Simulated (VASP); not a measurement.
# V (Pm-3m) in VASP: a series of runs, part 2 of 2

VASP 6.6.1. Earlier steps stand in the parts before.

## 3. Relaxation of cell and atoms, LDA

This run uses another cell than the first one, of 14.93 Å³/atom.

Input file INCAR:

```
  PREC = Accurate
  ENCUT = 500
  EDIFF = 1E-7
  ISMEAR = -1
  SIGMA = 0.1
  LREAL = False
  LASPH = True
  NELM = 120
  ALGO = Normal
  ISIF = 3
  LWAVE = False
  LCHARG = False
  GGA = CA
  IBRION = 2
  NSW = 80
  EDIFFG = -0.01
  GGA_COMPAT = False
  NELMIN = 4
```

Input file KPOINTS:

```
regular mesh
0
Gamma
  13 13 13
```

Input file POSCAR:

```
V
1.0
    2.4625196618      0.0000000000      0.0000000000
    0.0000000000      2.4625196618      0.0000000000
    0.0000000000      0.0000000000      2.4625196618
V
1
Direct
    0.0000000000      0.0000000000      0.0000000000
```

Potentials or basis: VASP PAW LDA potentials, release 64 (V_sv).

Started as:

```sh
> cat potpaw_LDA.64/V_sv/POTCAR > POTCAR
> mpirun -np 1 vasp_std > vasp.out
```

OUTCAR:

```text
PREC = Accurate
   ENCUT = 500
   EDIFF = 1E-7
   ISMEAR = -1
   LREAL = False
   LASPH = True
   NELM = 120
   ISIF = 3
   GGA = CA
   IBRION = 2
   NSW = 80
   EDIFFG = -0.01
   NELMIN = 4

 ion  position               nearest neighbor table
   1  0.000  0.000  0.000-

  LATTYP: Found a simple cubic cell.
 ALAT       =     2.4625196618

  Lattice vectors:

 A1 = (   2.4625196618,   0.0000000000,   0.0000000000)
 A2 = (   0.0000000000,   2.4625196618,   0.0000000000)
 A3 = (   0.0000000000,   0.0000000000,   2.4625196618)

Analysis of symmetry for initial positions (statically):
=====================================================================
 Subroutine PRICEL returns:
 Original cell was already a primitive cell.

 Routine SETGRP: Setting up the symmetry group for a
 simple cubic supercell.

 Subroutine GETGRP returns: Found 48 space group operations
 (whereof 48 operations were pure point group operations)
 out of a pool of 48 trial point group operations.

The static configuration has the point symmetry O_h .

Analysis of symmetry for dynamics (positions and initial velocities):
=====================================================================
 Subroutine PRICEL returns:
 Original cell was already a primitive cell.

 Routine SETGRP: Setting up the symmetry group for a
 simple cubic supercell.

 Subroutine GETGRP returns: Found 48 space group operations
 (whereof 48 operations were pure point group operations)
 out of a pool of 48 trial point group operations.

The dynamic configuration has the point symmetry O_h .

 Subroutine INISYM returns: Found 48 space group operations
 (whereof 48 operations are pure point group operations),
 and found     1 'primitive' translations

----------------------------------------------------------------------------------------

                                     Primitive cell

  volume of cell :      14.9327

  direct lattice vectors                    reciprocal lattice vectors
[... 114 lines left out ...]
   LEPSILON=     F    determine dielectric tensor
   LRPA    =     F    only Hartree local field effects (RPA)
 conjugate gradient relaxation of ions
 non-spin polarized calculation
  energy-cutoff  :      500.00
  volume of cell :       14.93
 maximum number of plane-waves:       392
 NGX is ok and might be reduce to    18

--------------------------------------- Ionic step        1  -------------------------------------------

 number of electron      12.9999990 magnetization

 Free energy of the ion-electron system (eV)
  ---------------------------------------------------
  ext. energy  EPLUGINS =         0.00000000
  ---------------------------------------------------
  free energy    TOTEN  =        -9.06112775 eV

  energy without entropy =       -9.01918718  energy(sigma->0) =       -9.04015747

------------------------ aborting loop because EDIFF is reached ----------------------------------------

  FORCE on cell =-STRESS in cart. coord.  units (eV):
  Direction    XX          YY          ZZ          XY          YZ          ZX
  --------------------------------------------------------------------------------------
  -------------------------------------------------------------------------------------
  Total       -1.2365567     -1.2365567     -1.2365567      0.0000000      0.0000000      0.0000000
  in kB     -132.6739024   -132.6739024   -132.6739024      0.0000000      0.0000000      0.0000000
  external PRESSURE =    -132.6739024 kB  Pullay stress =       0.0000000 kB
[... 22 lines left out ...]
--------------------------------------- Ionic step        2  -------------------------------------------

 number of electron      12.9999997 magnetization

 E-fermi :  10.7823     XC(G=0): -13.5578

 val. band max:       10.7759495206   @ k =   0.3846   0.0000   0.0000
 cond. band min:      10.7830564149   @ k =   0.3846   0.3077   0.2308
 fundamental gap:      0.0071068942
 Fermi energy:        10.7823138198

 k-point     1 :       0.0000    0.0000    0.0000
  band No.  band energies     occupation
      1     -52.3879      2.00000
      2     -25.6487      2.00000
      3     -25.6487      2.00000
      4     -25.6487      2.00000
      5       4.0967      2.00000
      6       8.0318      2.00000
      7       8.0318      2.00000
      8      14.9615      0.00000
      9      14.9615      0.00000
     10      14.9615      0.00000
[... 368 lines left out ...]
--------------------------------------- Ionic step        4  -------------------------------------------

 number of electron      13.0000009 magnetization

 Free energy of the ion-electron system (eV)
  ---------------------------------------------------
  ext. energy  EPLUGINS =         0.00000000
  ---------------------------------------------------
  free energy    TOTEN  =        -9.12285598 eV

  energy without entropy =       -9.08902742  energy(sigma->0) =       -9.10594170

 E-fermi :   9.6265     XC(G=0): -13.0756

 val. band max:        9.6163690815   @ k =   0.4615   0.3077   0.2308
 cond. band min:       9.6281537008   @ k =   0.4615   0.0000   0.0000
 fundamental gap:      0.0117846192
 Fermi energy:         9.6265318305

 k-point     1 :       0.0000    0.0000    0.0000
  band No.  band energies     occupation
      1     -53.5151      2.00000
      2     -27.0015      2.00000
      3     -27.0015      2.00000
      4     -27.0015      2.00000
      5       3.1242      2.00000
      6       7.2000      2.00000
      7       7.2000      2.00000
      8      13.4054      0.00000
      9      13.4054      0.00000
     10      13.4054      0.00000
[... 327 lines left out ...]
  FREE ENERGIE OF THE ION-ELECTRON SYSTEM (eV)
  ---------------------------------------------------
  free  energy   TOTEN  =        -9.1228559773 eV

  energy  without entropy=       -9.0890274176  energy(sigma->0) =       -9.10594170

 reached required accuracy - stopping structural energy minimisation
```

Run time: 26 s. Hardware: 1 thread of Intel Xeon 8481C, shared host; peak memory 0.13 GiB.

What came out:

| Quantity | Value |
| --- | --- |
| Free energy | -9.1229 eV |
| Relaxed volume | 13.54 Å³/atom |
| Relaxed cell | a = 2.384 Å, b = 2.384 Å, c = 2.384 Å, α = 90.00°, β = 90.00°, γ = 90.00° |
| Space group after relaxing (to 0.1 Å) | Pm-3m (No. 221) |
| Energy gained by relaxing | 61.7 meV/atom |
| Ionic steps | 4 |
| Pressure after relaxing | 0.1 GPa |
| Band gap on the k mesh | zero (an odd number of electrons rules out a gap without spin polarisation) |

Step by step:
```
step  energy change (eV)  largest force (eV/Å)  pressure (GPa)  volume (Å³)
   1              0.0000                0.0000          -13.27        14.93
   2             -0.0052                0.0000           17.15        12.42
   3             -0.0617                0.0000           -0.22        13.57
   4             -0.0617                0.0000            0.08        13.54
```

Final structure:
```
V
1.0
     2.38371    0.00000    0.00000
     0.00000    2.38371    0.00000
     0.00000    0.00000    2.38371
V
1
Direct
  0.00000 0.00000 0.00000
```

Levels at points of the mesh, in eV from the Fermi level:
```csv
k point,band 5,band 6,band 7,band 8,band 9,band 10
"(0.00, 0.00, 0.00)",-6.50,-2.43,-2.43,3.78,3.78,3.78
```

## 4. Single point, LDA, non-collinear spin, zero start, spin-orbit coupling

Input file INCAR:

```
SYSTEM = V
  PREC = Accurate
  ENCUT = 500
  EDIFF = 1E-6
  ISMEAR = -1
  SIGMA = 0.1
  LREAL = .FALSE.
  LASPH = .TRUE.
  NELM = 200
  ALGO = Normal
  ISIF = 2
  LWAVE = .FALSE.
  LCHARG = .TRUE.
  MAGMOM = 0 0 0
  LORBIT = 11
  LSORBIT = .TRUE.
  GGA_COMPAT = .FALSE.
  LORBMOM = .TRUE.
  LMAXMIX = 4
  LVHAR = .TRUE.
  NBANDS = 24
```

Input file KPOINTS:

```
Automatic mesh
0
G
  13 13 13
  0 0 0
```

Input file POSCAR:

```
V
1.0
    2.3807933412      0.0000000000      0.0000000000
    0.0000000000      2.3807933412      0.0000000000
    0.0000000000      0.0000000000      2.3807933412
V
1
Direct
    0.0000000000      0.0000000000      0.0000000000
```

Potentials or basis: VASP PAW LDA potentials, release 64 (V_sv).

Started as:

```sh
> cat potpaw_LDA.64/V_sv/POTCAR > POTCAR
> mpirun -np 1 vasp_ncl > vasp.out
```

OUTCAR:

```text
SYSTEM = V
   PREC = Accurate
   ENCUT = 500
   EDIFF = 1E-6
   ISMEAR = -1
   LREAL = .FALSE.
   LASPH = .TRUE.
   NELM = 200
   ISIF = 2
   LORBIT = 11
   LSORBIT = .TRUE.

 ion  position               nearest neighbor table
   1  0.000  0.000  0.000-

  LATTYP: Found a simple cubic cell.
 ALAT       =     2.3807933412

  Lattice vectors:

 A1 = (   2.3807933412,   0.0000000000,   0.0000000000)
 A2 = (   0.0000000000,   2.3807933412,   0.0000000000)
 A3 = (   0.0000000000,   0.0000000000,   2.3807933412)

Analysis of symmetry for initial positions (statically):
=====================================================================
 Subroutine PRICEL returns:
 Original cell was already a primitive cell.

 Routine SETGRP: Setting up the symmetry group for a
 simple cubic supercell.

 Subroutine GETGRP returns: Found 48 space group operations
 (whereof 48 operations were pure point group operations)
 out of a pool of 48 trial point group operations.

The static configuration has the point symmetry O_h .

Analysis of symmetry for dynamics (positions and initial velocities):
=====================================================================
 Subroutine PRICEL returns:
 Original cell was already a primitive cell.

 Routine SETGRP: Setting up the symmetry group for a
 simple cubic supercell.

 Subroutine GETGRP returns: Found 48 space group operations
 (whereof 48 operations were pure point group operations)
 out of a pool of 48 trial point group operations.

The dynamic configuration has the point symmetry O_h .

Analysis of structural, dynamic, and magnetic symmetry:
=====================================================================
 Subroutine PRICEL returns:
 Original cell was already a primitive cell.

 Routine SETGRP: Setting up the symmetry group for a
 simple cubic supercell.

 Subroutine GETGRP returns: Found 48 space group operations
[... 815 lines left out ...]
  Total        0.0456525      0.0456525      0.0456525      0.0000000      0.0000000     -0.0000000
  in kB        5.4201356      5.4201356      5.4201356      0.0000000      0.0000000     -0.0000000
  external PRESSURE =       5.4201356 kB  Pullay stress =       0.0000000 kB

 VOLUME and BASIS-vectors are now :
 -----------------------------------------------------------------------------
  energy-cutoff  :      500.00
  volume of cell :       13.49
      direct lattice vectors                 reciprocal lattice vectors
     2.380793341  0.000000000  0.000000000     0.420028056  0.000000000  0.000000000
     0.000000000  2.380793341  0.000000000     0.000000000  0.420028056  0.000000000
     0.000000000  0.000000000  2.380793341     0.000000000  0.000000000  0.420028056

 POSITION                                       TOTAL-FORCE (eV/Angst)
 -----------------------------------------------------------------------------------
      0.00000      0.00000      0.00000         0.000000      0.000000      0.000000
 -----------------------------------------------------------------------------------
    total drift:                                0.000000      0.000000     -0.000000

  FREE ENERGIE OF THE ION-ELECTRON SYSTEM (eV)
  ---------------------------------------------------
  free  energy   TOTEN  =        -9.1309517703 eV

  energy  without entropy=       -9.0973805763  energy(sigma->0) =       -9.11416617

 orbital moment (x)

 # of ion     p       d       tot
 ----------------------------------------
  1        -0.000   0.000   0.000
 ----------------------------------------
           -0.000   0.000   0.000

 orbital moment (y)

 # of ion     p       d       tot
 ----------------------------------------
  1        -0.000  -0.000  -0.000
 ----------------------------------------
           -0.000  -0.000  -0.000

 orbital moment (z)

 # of ion     p       d       tot
 ----------------------------------------
  1         0.000   0.000   0.000
 ----------------------------------------
            0.000   0.000   0.000

 Spin-Orbit-Coupling matrix elements

 Ion:    1  E_soc:     -0.0181665
 l=   1
     0.0000000    -0.0027029    -0.0027029
    -0.0027029     0.0000000    -0.0027029
    -0.0027029    -0.0027029     0.0000000
 l=   2
     0.0000000    -0.0000357     0.0000000    -0.0000357    -0.0002891
    -0.0000357     0.0000000    -0.0002168    -0.0000357    -0.0000723
     0.0000000    -0.0002168     0.0000000    -0.0002168     0.0000000
    -0.0000357    -0.0000357    -0.0002168     0.0000000    -0.0000723
    -0.0002891    -0.0000723     0.0000000    -0.0000723     0.0000000
 l=   3
     0.0000000     0.0000000     0.0000000     0.0000000     0.0000000     0.0000000     0.0000000
     0.0000000     0.0000000     0.0000000     0.0000000     0.0000000     0.0000000     0.0000000
     0.0000000     0.0000000     0.0000000     0.0000000     0.0000000     0.0000000     0.0000000
     0.0000000     0.0000000     0.0000000     0.0000000     0.0000000     0.0000000     0.0000000
     0.0000000     0.0000000     0.0000000     0.0000000     0.0000000     0.0000000     0.0000000
     0.0000000     0.0000000     0.0000000     0.0000000     0.0000000     0.0000000     0.0000000
     0.0000000     0.0000000     0.0000000     0.0000000     0.0000000     0.0000000     0.0000000

 total charge

# of ion       s       p       d       tot
------------------------------------------
    1        2.372   6.180   3.339  11.890

 magnetization (x)

# of ion       s       p       d       tot
------------------------------------------
    1       -0.000   0.000   0.000   0.000

 magnetization (y)

# of ion       s       p       d       tot
------------------------------------------
    1        0.000  -0.000   0.000   0.000

 magnetization (z)

# of ion       s       p       d       tot
------------------------------------------
    1        0.000  -0.000  -0.000  -0.000
```

It took 50 s on 1 thread of Intel Xeon 8481C, shared host; peak memory 0.15 GiB.

What came out:

```
Free energy                                           : -9.1310 eV
Pressure                                              : 0.5 GPa
Net moment                                            : 0.00 μB per cell
Valence electrons inside the program's atomic spheres : V 11.89
```

Moments on the atoms (μB; x, y, z):
```
V   0.00 0.00 0.00
```

## 5. Summary

```tsv
task	spin	cell	gap on the mesh (eV)	pressure (GPa)
single point	off	a = 2.381 Å, 1 atom	none	0.5
relaxation of cell and atoms	off	relaxed from a = 2.463 Å, 1 atom	none	0.1
single point	non-collinear, zero start, SOC	a = 2.381 Å, 1 atom	-	0.5
```

Alike in all rows: level LDA; potentials or basis VASP PAW LDA potentials, release 64 (V_sv); k mesh 13 × 13 × 13; cutoff (eV) 500; smearing fermi-dirac 0.1 eV.

Total energies depend on the potentials used, so only differences within one code and one set of settings carry meaning.
